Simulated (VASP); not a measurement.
# Al5GaAs6 in VASP: further runs

Al5GaAs6 is run at these levels: PBE; tasks: single point.

Program: VASP 6.6.1. These are calculated values, not measurements. Logs are shortened: lines on timing, memory, paths and dates and some standing lists are left out, and cuts for length are marked.

### 1 The cell of the first run

The typed cell holds 12 atoms: a = 6.644 Å, b = 7.001 Å, c = 7.001 Å, α = 120.00°, β = 90.00°, γ = 90.01°.

### 2 Single point, PBE

INCAR

```
ALGO = Normal
EDIFF = 1E-6
ENCUT = 520
GGA = PE
ISIF = 2
ISMEAR = 0
LASPH = T
LCHARG = F
LREAL = F
LWAVE = F
NBANDS = 41
NELM = 100
PREC = Accurate
SIGMA = 0.1
```

KPOINTS

```
k-points
0
Gamma
  2 3 3
```

POSCAR

```
Al5GaAs6
1.0
   -0.0006348818     -0.0001725105      6.6436491579
    7.0011229605     -0.0000329932     -0.0006622843
   -3.5005903445      6.0633676450      0.0001758684
Al Ga As
5 1 6
Direct
    0.9992632478      0.3335463649      0.3335529384
    0.9992524064     -0.0000052153      0.6664225110
    0.9992550441      0.6663884850     -0.0000023162
    0.5000810264      0.6667007210      0.3333304024
    0.5000895391      0.3333635752      0.6666975380
    0.5006164503      0.0000871733      0.0000270464
    0.3737678749      0.3341702672      0.3341670780
    0.3737553251      1.0000068144      0.6658448988
    0.3737552068      0.6658663425      0.0000020559
    0.8739717596      0.6666307239      0.3333382683
    0.8739699439      0.3332985834      0.6666444488
    0.8762221754     -0.0000538353     -0.0000248699
```

Potentials or basis: VASP PAW PBE potentials, release 64 (Al, Ga_d, As).

Started as:

```sh
$ cat potpaw_PBE.64/Al/POTCAR potpaw_PBE.64/Ga_d/POTCAR potpaw_PBE.64/As/POTCAR > POTCAR
$ mpirun -np 1 vasp_std > vasp.out
```

OUTCAR:

```text
EDIFF = 1E-6
   ENCUT = 520
   GGA = PE
   ISIF = 2
   ISMEAR = 0
   LASPH = T
   LREAL = F
   NELM = 100
   PREC = Accurate

 ion  position               nearest neighbor table
   1  0.999  0.334  0.334-  12 2.47  10 2.48  11 2.48   7 2.49
   2  0.999  1.000  0.666-  12 2.47  10 2.48  11 2.48   8 2.49
   3  0.999  0.666  1.000-  12 2.47  11 2.48  10 2.48   9 2.49
   4  0.500  0.667  0.333-   7 2.48   9 2.48   8 2.48  10 2.48
   5  0.500  0.333  0.667-   8 2.48   9 2.48   7 2.48  11 2.48
   6  0.501  0.000  0.000-   7 2.49   8 2.49   9 2.49  12 2.50
   7  0.374  0.334  0.334-   4 2.48   5 2.48   6 2.49   1 2.49
   8  0.374  0.000  0.666-   5 2.48   4 2.48   6 2.49   2 2.49
   9  0.374  0.666  0.000-   4 2.48   5 2.48   6 2.49   3 2.49
  10  0.874  0.667  0.333-   2 2.48   1 2.48   3 2.48   4 2.48
  11  0.874  0.333  0.667-   3 2.48   2 2.48   1 2.48   5 2.48
  12  0.876  1.000  1.000-   2 2.47   1 2.47   3 2.47   6 2.50

  LATTYP: Found a base centered monoclinic cell.
 ALAT       =    38.7320541677
 B/A-ratio  =     0.1807630847
 C/A-ratio  =     0.3570202946
 COS(beta)  =    -0.9886223276

  Lattice vectors:

 A1 = ( -14.0028230743, -12.1268088209,   6.6452842740)
 A2 = ( -17.5034134188,  -6.0634411759,   6.6454601424)
 A3 = (  10.5022904583,   6.0634741691,  -6.6447978581)

Analysis of symmetry for initial positions (statically):
=====================================================================
 Subroutine PRICEL returns:
 Original cell was already a primitive cell.

 Routine SETGRP: Setting up the symmetry group for a
 base centered monoclinic supercell.

 Subroutine GETGRP returns: Found  1 space group operations
 (whereof  1 operations were pure point group operations)
 out of a pool of  4 trial point group operations.

The static configuration has the point symmetry C_1 .

Analysis of symmetry for dynamics (positions and initial velocities):
=====================================================================
 Subroutine PRICEL returns:
 Original cell was already a primitive cell.

 Routine SETGRP: Setting up the symmetry group for a
 base centered monoclinic supercell.

 Subroutine GETGRP returns: Found  1 space group operations
 (whereof  1 operations were pure point group operations)
 out of a pool of  4 trial point group operations.

The dynamic configuration has the point symmetry C_1 .

 Subroutine INISYM returns: Found  1 space group operations
 (whereof  1 operations are pure point group operations),
 and found     1 'primitive' translations

----------------------------------------------------------------------------------------

                                     Primitive cell

  volume of cell :     282.0247

  direct lattice vectors                    reciprocal lattice vectors
    -0.000634882 -0.000172510  6.643649158     0.000014239  0.000003855  0.150519690
     7.001122961 -0.000032993 -0.000662284     0.142834619  0.082463330  0.000015791
    -3.500590344  6.063367645  0.000175868     0.000000778  0.164925299  0.000004283

  length of vectors
     6.643649190  7.001122992  7.001325588     0.150519690  0.164930074  0.164925299

  position of ions in fractional coordinates (direct lattice)
     0.999263248  0.333546365  0.333552938
     0.999252406  0.999994785  0.666422511
     0.999255044  0.666388485  0.999997684
     0.500081026  0.666700721  0.333330402
     0.500089539  0.333363575  0.666697538
     0.500616450  0.000087173  0.000027046
     0.373767875  0.334170267  0.334167078
     0.373755325  0.000006814  0.665844899
     0.373755207  0.665866343  0.000002056
     0.873971760  0.666630724  0.333338268
     0.873969944  0.333298583  0.666644449
     0.876222175  0.999946165  0.999975130

  ion indices of the primitive-cell ions
   primitive index   ion index
                 1           1
                 2           2
                 3           3
                 4           4
                 5           5
                 6           6
                 7           7
                 8           8
                 9           9
                10          10
                11          11
                12          12

----------------------------------------------------------------------------------------

 KPOINTS: k-points

Automatic generation of k-mesh.
 Grid dimensions read from file:
 generate k-points for:    2    3    3

 Generating k-lattice:

  Cartesian coordinates                     Fractional coordinates (reciprocal lattice)
     0.000007119  0.000001927  0.075259845     0.500000000  0.000000000 -0.000000000
     0.047611540  0.027487777  0.000005264     0.000000000  0.333333333  0.000000000
     0.000000259  0.054975100  0.000001428    -0.000000000  0.000000000  0.333333333

  Length of vectors
     0.075259845  0.054976691  0.054975100

  Shift w.r.t. Gamma in fractional coordinates (k-lattice)
     0.000000000  0.000000000  0.000000000

 -----------------------------------------------------------------------------
|                                                                             |
|           W    W    AA    RRRRR   N    N  II  N    N   GGGG   !!!           |
|           W    W   A  A   R    R  NN   N  II  NN   N  G    G  !!!           |
|           W    W  A    A  R    R  N N  N  II  N N  N  G       !!!           |
|           W WW W  AAAAAA  RRRRR   N  N N  II  N  N N  G  GGG   !            |
|           WW  WW  A    A  R   R   N   NN  II  N   NN  G    G                |
|           W    W  A    A  R    R  N    N  II  N    N   GGGG   !!!           |
|                                                                             |
|     Your reciprocal lattice and k-lattice belong to different lattice       |
|     classes:                                                                |
|                                                                             |
|        The reciprocal lattice is base-centered monoclinic,                  |
|        whereas your k-lattice is triclinic.                                 |
|                                                                             |
|     Results are often still useful ...                                      |
|                                                                             |
 -----------------------------------------------------------------------------

 Subroutine IBZKPT returns following result:
 ===========================================

 Found     10 irreducible k-points:

 Following reciprocal coordinates:
            Coordinates               Weight
  0.000000  0.000000  0.000000      1.000000
  0.500000  0.000000 -0.000000      1.000000
  0.000000  0.333333  0.000000      2.000000
  0.500000  0.333333 -0.000000      2.000000
 -0.000000  0.000000  0.333333      2.000000
 -0.000000 -0.333333  0.333333      2.000000
  0.500000  0.000000  0.333333      2.000000
  0.500000 -0.333333  0.333333      2.000000
  0.000000  0.333333  0.333333      2.000000
  0.500000  0.333333  0.333333      2.000000
   k-points           NKPTS =     10   k-points in BZ     NKDIM =     10   number of bands    NBANDS=     41
   number of dos      NEDOS =    301   number of ions     NIONS =     12
   total plane-waves  NPLWV = 145800
   dimension x,y,z NGX =    50 NGY =   54 NGZ =   54
   dimension x,y,z NGXF=   100 NGYF=  108 NGZF=  108
   ions per type =               5   1   6
   NGX,Y,Z   is equivalent  to a cutoff of  12.51, 12.82, 12.82 a.u.
   NGXF,Y,Z  is equivalent  to a cutoff of  25.02, 25.65, 25.64 a.u.
 SYSTEM =  unknown system
   PREC   = accura    normal or accurate (medium, high low for compatibility)
   ISTART =      0    job   : 0-new  1-cont  2-samecut
   ICHARG =      2    charge: 1-file 2-atom 10-const
   ISPIN  =      1    spin polarized calculation?
   LNONCOLLINEAR =      F non collinear calculations
   LSORBIT =      F    spin-orbit coupling
   LASPH  =      T    aspherical Exc in radial PAW
   ENCUT  =  520.0 eV  38.22 Ry    6.18 a.u.  12.35 13.02 13.02*2*pi/ulx,y,z
   NELM   =    100;   NELMIN=  2; NELMDL= -5     # of ELM steps
   EDIFF  = 0.1E-05   stopping-criterion for ELM
   LREAL  =      F    real-space projection
   EDIFFG = 0.1E-04   stopping-criterion for IOM
   NSW    =      0    number of steps for IOM
   IBRION =     -1    ionic relax: 0-MD 1-quasi-New 2-CG
   NFREE  =      0    steps in history (QN), initial steepest desc. (CG)
   ISIF   =      2    stress and relaxation
   ISYM   =      2    0-nonsym 1-usesym 2-fastsym
   POTIM  = 0.5000    time-step for ionic-motion
   TEBEG  =    0.0;   TEEND  =   0.0 temperature during run
   PSTRESS=    0.0 pullay stress
   NELECT =      58.0000    total number of electrons
   NUPDOWN=      -1.0000    fix difference up-down
   EMIN   =  10.00;   EMAX   =-10.00  energy-range for DOS
   EFERMI =   0.00;   METHOD = LEGACY
   ISMEAR =     0;   SIGMA  =   0.10  broadening in eV -4-tet -1-fermi 0-gaus
   EFERMI_NEDOS =   21; number of points for ismear=-14 and -15
   IALGO  =     38    algorithm
   IMIX   =      4    mixing-type and parameters
     AMIX     =   0.40;   BMIX     =  1.00
     AMIX_MAG =   1.60;   BMIX_MAG =  1.00
  volume/ion in A,a.u.               =      23.50       158.60
  Fermi-wavevector in a.u.,A,eV,Ry     =   0.966322  1.826083 12.704819  0.933778
  Thomas-Fermi vector in A             =   2.096113
   LORBIT       =      0    0 simple, 1 ext, 2 COOP (PROOUT), +10 PAW based schemes
   GGA     = PE    functional components
   LHFCALC =     F    Hartree Fock is set to
   AEXX    =    0.0000 exact exchange contribution
   IVDW    =     0    specifies the selected vdW correction
   LEPSILON=     F    determine dielectric tensor
   LRPA    =     F    only Hartree local field effects (RPA)
 non-spin polarized calculation
 Gauss-broadening in eV      SIGMA  =   0.10
  energy-cutoff  :      520.00
  volume of cell :      282.02
 maximum number of plane-waves:      7608
 NGX is ok and might be reduce to    50

 number of electron      58.0000008 magnetization

 Free energy of the ion-electron system (eV)
  ---------------------------------------------------
  ext. energy  EPLUGINS =         0.00000000
  ---------------------------------------------------
  free energy    TOTEN  =       -55.12045444 eV

  energy without entropy =      -55.12045444  energy(sigma->0) =      -55.12045444

 E-fermi :   4.1685     XC(G=0):  -8.9815

 val. band max:        3.6779585451   @ k =   0.0000   0.0000   0.0000
 cond. band min:       5.0320706430   @ k =   0.0000   0.0000   0.0000
 fundamental gap:      1.3541120979
 Fermi energy:         4.1685028075

 k-point     1 :       0.0000    0.0000    0.0000
  band No.  band energies     occupation
      1     -10.8534      2.00000
      2     -10.8529      2.00000
      3     -10.8529      2.00000
      4     -10.7839      2.00000
      5     -10.7838      2.00000
      6      -8.2261      2.00000
[... 33 lines left out ...]
     40       9.2772      0.00000
     41       9.2915      0.00000

 k-point     2 :       0.5000    0.0000   -0.0000
  band No.  band energies     occupation
      1     -10.8530      2.00000
      2     -10.8530      2.00000
      3     -10.8523      2.00000
      4     -10.7840      2.00000
      5     -10.7839      2.00000
      6      -7.7024      2.00000
[... 341 lines left out ...]
     40       8.3501      0.00000
     41       8.3511      0.00000

 k-point    10 :       0.5000    0.3333    0.3333
  band No.  band energies     occupation
      1     -10.8536      2.00000
      2     -10.8536      2.00000
      3     -10.8514      2.00000
      4     -10.7840      2.00000
      5     -10.7839      2.00000
      6      -7.0490      2.00000
[... 33 lines left out ...]
     40       7.5830      0.00000
     41       7.5832      0.00000

------------------------ aborting loop because EDIFF is reached ----------------------------------------

  FORCE on cell =-STRESS in cart. coord.  units (eV):
  Direction    XX          YY          ZZ          XY          YZ          ZX
  --------------------------------------------------------------------------------------
  -------------------------------------------------------------------------------------
  Total        0.2865464      0.2804170      0.3828090      0.0013730      0.0021530      0.0093347
  in kB        1.6278652      1.5930440      2.1747311      0.0077998      0.0122309      0.0530304
  external PRESSURE =       1.7985468 kB  Pullay stress =       0.0000000 kB

 VOLUME and BASIS-vectors are now :
 -----------------------------------------------------------------------------
  energy-cutoff  :      520.00
  volume of cell :      282.02
      direct lattice vectors                 reciprocal lattice vectors
    -0.000634882 -0.000172510  6.643649158     0.000014239  0.000003855  0.150519690
     7.001122961 -0.000032993 -0.000662284     0.142834619  0.082463330  0.000015791
    -3.500590344  6.063367645  0.000175868     0.000000778  0.164925299  0.000004283

 POSITION                                       TOTAL-FORCE (eV/Angst)
 -----------------------------------------------------------------------------------
      1.16693      2.02227      6.63859         0.000386      0.001217      0.005751
      4.66758      4.04056      6.63814         0.000380     -0.001244      0.005925
      1.16425      6.06316      6.63843        -0.001215      0.000190      0.005680
      3.50048      2.02100      3.32198        -0.000417      0.000121     -0.007360
     -0.00023      4.04234      3.32232         0.000469     -0.000787     -0.007874
      0.00020      0.00008      3.32592        -0.002274     -0.000955     -0.003242
      1.16955      2.02610      2.48302        -0.003345     -0.005281      0.002330
     -2.33104      4.03720      2.48322        -0.003700      0.006464      0.002640
      4.66157     -0.00007      2.48266         0.008176      0.000104      0.003110
      3.49973      2.02098      5.80598         0.000700     -0.000619      0.000930
     -0.00074      4.04195      5.80625         0.000150      0.000201      0.001278
      3.49969      6.06303      5.82083         0.000690      0.000590     -0.009168
 -----------------------------------------------------------------------------------
    total drift:                               -0.000051     -0.000019     -0.001019

  FREE ENERGIE OF THE ION-ELECTRON SYSTEM (eV)
  ---------------------------------------------------
  free  energy   TOTEN  =       -55.1204544432 eV

  energy  without entropy=      -55.1204544432  energy(sigma->0) =      -55.12045444
```

It took 2.3 min on 1 thread of Oxide Virtual Turin-like, shared host; peak memory 0.37 GiB.

What came out:

- Free energy: -55.1205 eV
- Pressure: 0.2 GPa
- Largest force: 0.009 eV/Å
- Band gap on the k mesh: 1.35 eV

Forces on the atoms (eV/Å):
```
Al   0.000  0.001  0.006
Al   0.000 -0.001  0.006
Al  -0.001  0.000  0.006
Al   0.000  0.000 -0.007
Al   0.000 -0.001 -0.008
Ga  -0.002 -0.001 -0.003
As  -0.003 -0.005  0.002
As  -0.004  0.006  0.003
As   0.008  0.000  0.003
As   0.001 -0.001  0.001
As   0.000  0.000  0.001
As   0.001  0.001 -0.009
```

Caveat: the k points lie up to 0.47 Å⁻¹ apart. A k mesh can miss the band edges.

### 3 Single point, PBE

INCAR

```
SYSTEM = Al5GaAs6
PREC = Accurate ; ENCUT = 520
EDIFF = 1E-6 ; ISMEAR = 0
SIGMA = 0.02 ; LREAL = .FALSE.
LASPH = .TRUE. ; NELM = 100
ALGO = Normal ; ISIF = 2
LWAVE = .FALSE. ; LCHARG = .TRUE.
GGA = PE ; LELF = .TRUE.
LVHAR = .TRUE. ; NBANDS = 41
```

KPOINTS

```
regular mesh
0
G
  6 6 4
  0 0 0
```

POSCAR

```
Al5GaAs6
1.0
    7.0028213824      0.0000000000      0.0000000000
   -3.5014106912      6.0646212153      0.0000000000
    0.0000000000      0.0000000000      6.6481502000
Al Ga As
5 1 6
Direct
    0.3336300000      0.3336300000      0.9994090000
    0.0000000000      0.6663700000      0.9994090000
    0.6663700000      0.0000000000      0.9994090000
    0.6666666667      0.3333333333      0.4999460000
    0.3333333333      0.6666666667      0.4999460000
    0.0000000000      0.0000000000      0.5005660000
    0.3341380000      0.3341380000      0.3737780000
    0.0000000000      0.6658620000      0.3737780000
    0.6658620000      0.0000000000      0.3737780000
    0.6666666667      0.3333333333      0.8739990000
    0.3333333333      0.6666666667      0.8739990000
    0.0000000000      0.0000000000      0.8759830000
```

Potentials or basis: VASP PAW PBE potentials, release 64 (Al, Ga_d, As).

Started as:

```sh
$ cat potpaw_PBE.64/Al/POTCAR potpaw_PBE.64/Ga_d/POTCAR potpaw_PBE.64/As/POTCAR > POTCAR
$ mpirun -np 1 vasp_std > vasp.out
```

It took 8.3 min on 1 thread of Oxide Virtual Turin-like, shared host; peak memory 0.49 GiB.

Results (log left out):

```
Free energy            : -55.1230 eV
Pressure               : 0.2 GPa
Largest force          : 0.004 eV/Å
Band gap on the k mesh : 1.35 eV
```

Forces in eV/Å, atoms in the order of the input:
```
Al   0.000  0.000  0.002
Al   0.000  0.000  0.002
Al   0.000  0.000  0.002
Al   0.000  0.000  0.001
Al   0.000  0.000  0.001
Ga   0.000  0.000  0.001
As   0.001  0.003 -0.003
As   0.001 -0.003 -0.003
As  -0.003  0.000 -0.003
As   0.000  0.000 -0.002
As   0.000  0.000 -0.002
As   0.000  0.000  0.003
```

Levels at points of the mesh, in eV from the valence-band top:
| k point | band 26 | band 27 | band 28 | band 29 | band 30 | band 31 | band 32 | band 33 |
| --- | --- | --- | --- | --- | --- | --- | --- | --- |
| (0.00, 0.00, 0.00) | -0.99 | -0.13 | 0.00 | 0.00 | 1.35 | 1.68 | 2.26 | 2.26 |
| (0.50, 0.00, 0.00) | -1.02 | -0.96 | -0.92 | -0.92 | 1.65 | 2.77 | 3.28 | 3.40 |
| (0.00, 0.00, 0.50) | -0.60 | -0.60 | -0.50 | -0.50 | 1.86 | 2.36 | 2.57 | 2.58 |
| (0.50, 0.00, 0.50) | -1.71 | -1.71 | -1.70 | -1.68 | 1.66 | 1.90 | 2.84 | 3.11 |
